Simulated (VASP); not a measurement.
# AlAs (F-43m) in VASP: notebook, part 2 of 2

VASP 6.6.1. Earlier steps stand in the parts before.

## Step 3: Single point, PBE

The input, INCAR:

```
SYSTEM = AlAs
PREC = Accurate
ENCUT = 500
EDIFF = 1E-6
ISMEAR = 0
SIGMA = 0.02
LREAL = .FALSE.
LASPH = .TRUE.
NELM = 120
ALGO = Normal
ISIF = 2
LWAVE = .FALSE.
LCHARG = .TRUE.
GGA = PE
LELF = .TRUE.
LVHAR = .TRUE.
NBANDS = 11
GGA_COMPAT = .FALSE.
```

The input, KPOINTS:

```
regular mesh
0
G
  8 8 8
  0 0 0
```

The input, POSCAR:

```
AlAs
1.0
    0.0000000000      2.8643862713      2.8643862713
    2.8643862713      0.0000000000      2.8643862713
    2.8643862713      2.8643862713      0.0000000000
Al As
1 1
Direct
    0.0000000000      0.0000000000      0.0000000000
    0.2500000000      0.2500000000      0.2500000000
```

Potentials or basis: VASP PAW PBE potentials, release 64 (Al, As).

On the command line:

```bash
cat potpaw_PBE.64/Al/POTCAR potpaw_PBE.64/As/POTCAR > POTCAR
mpirun -np 1 vasp_std > vasp.out
```

OUTCAR:

```text
SYSTEM = AlAs
   PREC = Accurate
   ENCUT = 500
   EDIFF = 1E-6
   ISMEAR = 0
   LREAL = .FALSE.
   LASPH = .TRUE.
   NELM = 120
   ISIF = 2
   GGA = PE

 ion  position               nearest neighbor table
   1  0.000  0.000  0.000-   2 2.48   2 2.48   2 2.48   2 2.48
   2  0.250  0.250  0.250-   1 2.48   1 2.48   1 2.48   1 2.48

  LATTYP: Found a face centered cubic cell.
 ALAT       =     5.7287725426

  Lattice vectors:

 A1 = (   0.0000000000,   2.8643862713,   2.8643862713)
 A2 = (   2.8643862713,   0.0000000000,   2.8643862713)
 A3 = (   2.8643862713,   2.8643862713,   0.0000000000)

Analysis of symmetry for initial positions (statically):
=====================================================================
 Subroutine PRICEL returns:
 Original cell was already a primitive cell.

 Routine SETGRP: Setting up the symmetry group for a
 face centered cubic supercell.

 Subroutine GETGRP returns: Found 24 space group operations
 (whereof 24 operations were pure point group operations)
 out of a pool of 48 trial point group operations.

The static configuration has the point symmetry T_d .

Analysis of symmetry for dynamics (positions and initial velocities):
=====================================================================
 Subroutine PRICEL returns:
 Original cell was already a primitive cell.

 Routine SETGRP: Setting up the symmetry group for a
 face centered cubic supercell.

 Subroutine GETGRP returns: Found 24 space group operations
 (whereof 24 operations were pure point group operations)
 out of a pool of 48 trial point group operations.

The dynamic configuration has the point symmetry T_d .

 Subroutine INISYM returns: Found 24 space group operations
 (whereof 24 operations are pure point group operations),
 and found     1 'primitive' translations

----------------------------------------------------------------------------------------

                                     Primitive cell

  volume of cell :      47.0029

[... 117 lines left out ...]
   LEPSILON=     F    determine dielectric tensor
   LRPA    =     F    only Hartree local field effects (RPA)
 non-spin polarized calculation
 Gauss-broadening in eV      SIGMA  =   0.02
  energy-cutoff  :      500.00
  volume of cell :       47.00
 maximum number of plane-waves:      1243
 NGX is ok and might be reduce to    30

 number of electron       7.9999999 magnetization

 Free energy of the ion-electron system (eV)
  ---------------------------------------------------
  ext. energy  EPLUGINS =         0.00000000
  ---------------------------------------------------
  free energy    TOTEN  =        -9.38800579 eV

  energy without entropy =       -9.38800579  energy(sigma->0) =       -9.38800579

 E-fermi :   3.7525     XC(G=0):  -8.9028

 val. band max:        3.5900797190   @ k =   0.0000   0.0000   0.0000
 cond. band min:       5.0852599670   @ k =   0.5000   0.5000   0.0000
 fundamental gap:      1.4951802480
 Fermi energy:         3.7525429019

 k-point     1 :       0.0000    0.0000    0.0000
  band No.  band energies     occupation
      1      -8.0781      2.00000
      2       3.5901      2.00000
      3       3.5901      2.00000
      4       3.5901      2.00000
      5       5.3691      0.00000
      6       7.8163      0.00000
      7       7.8163      0.00000
      8       7.8163      0.00000
      9      12.2704      0.00000
     10      12.5314      0.00000
     11      12.5314      0.00000
[... 309 lines left out ...]
 k-point    24 :      -0.3750    0.2500    0.1250
  band No.  band energies     occupation
      1      -6.4916      2.00000
      2      -1.5420      2.00000
      3       0.9893      2.00000
      4       2.1077      2.00000
      5       7.1691      0.00000
      6       7.8006      0.00000
      7      10.1273      0.00000
      8      11.0911      0.00000
      9      11.8073      0.00000
     10      14.4513      0.00000
     11      15.6714      0.00000

 [... further k-points ...]

------------------------ aborting loop because EDIFF is reached ----------------------------------------

  FORCE on cell =-STRESS in cart. coord.  units (eV):
  Direction    XX          YY          ZZ          XY          YZ          ZX
  --------------------------------------------------------------------------------------
  -------------------------------------------------------------------------------------
  Total        0.0423844      0.0423844      0.0423844      0.0000000      0.0000000     -0.0000000
  in kB        1.4447485      1.4447485      1.4447485      0.0000000      0.0000000     -0.0000000
  external PRESSURE =       1.4447485 kB  Pullay stress =       0.0000000 kB

 VOLUME and BASIS-vectors are now :
 -----------------------------------------------------------------------------
  energy-cutoff  :      500.00
  volume of cell :       47.00
      direct lattice vectors                 reciprocal lattice vectors
     0.000000000  2.864386271  2.864386271    -0.174557463  0.174557463  0.174557463
     2.864386271  0.000000000  2.864386271     0.174557463 -0.174557463  0.174557463
     2.864386271  2.864386271  0.000000000     0.174557463  0.174557463 -0.174557463

 POSITION                                       TOTAL-FORCE (eV/Angst)
 -----------------------------------------------------------------------------------
      0.00000      0.00000      0.00000         0.000000      0.000000      0.000000
      1.43219      1.43219      1.43219        -0.000000     -0.000000     -0.000000
 -----------------------------------------------------------------------------------
    total drift:                               -0.000000     -0.000000     -0.000000

  FREE ENERGIE OF THE ION-ELECTRON SYSTEM (eV)
  ---------------------------------------------------
  free  energy   TOTEN  =        -9.3880057874 eV

  energy  without entropy=       -9.3880057874  energy(sigma->0) =       -9.38800579
```

OSZICAR:

```text
N       E                     dE             d eps       ncg     rms          rms(c)
DAV:   1     0.137602677279E+02    0.13760E+02   -0.28869E+03   638   0.521E+02
DAV:   2    -0.861888545701E+01   -0.22379E+02   -0.21709E+02   790   0.873E+01
DAV:   3    -0.959535213684E+01   -0.97647E+00   -0.97523E+00   825   0.178E+01
DAV:   4    -0.960264479629E+01   -0.72927E-02   -0.72922E-02   736   0.184E+00
DAV:   5    -0.960279310167E+01   -0.14831E-03   -0.14830E-03   784   0.256E-01    0.312E+00
DAV:   6    -0.941736635578E+01    0.18543E+00   -0.34418E-01   698   0.209E+00    0.180E+00
DAV:   7    -0.938713541328E+01    0.30231E-01   -0.16117E-01   728   0.156E+00    0.672E-01
DAV:   8    -0.938775149017E+01   -0.61608E-03   -0.11117E-02   701   0.487E-01    0.112E-01
DAV:   9    -0.938785688499E+01   -0.10539E-03   -0.42015E-04   761   0.115E-01    0.634E-02
DAV:  10    -0.938800215142E+01   -0.14527E-03   -0.19931E-04   702   0.747E-02    0.758E-03
DAV:  11    -0.938800572937E+01   -0.35779E-05   -0.22227E-05   760   0.196E-02    0.558E-03
DAV:  12    -0.938800578736E+01   -0.57996E-07   -0.20177E-06   719   0.702E-03
   1 F= -.93880058E+01 E0= -.93880058E+01  d E =-.145556E-32
```

It took 13 s on 1 thread of Intel Xeon Platinum 8259CL at 2.50GHz (Skylake/Cascade Lake), shared host; peak memory 0.17 GiB.

What came out:

```
Free energy            : -9.3880 eV
Pressure               : 0.1 GPa
Band gap on the k mesh : 1.50 eV (least direct gap 1.78 eV)
```

Levels at points of the mesh, in eV from the valence-band top:
```
           k point  band 2  band 3  band 4  band 5  band 6  band 7
(0.00, 0.00, 0.00)    0.00    0.00    0.00    1.78    4.23    4.23
(0.50, 0.00, 0.00)   -5.42   -0.80   -0.80    2.01    4.65    4.65
(0.50, 0.50, 0.00)   -5.31   -2.09   -2.09    1.50    2.29   10.06
```

A k mesh can miss the band edges.
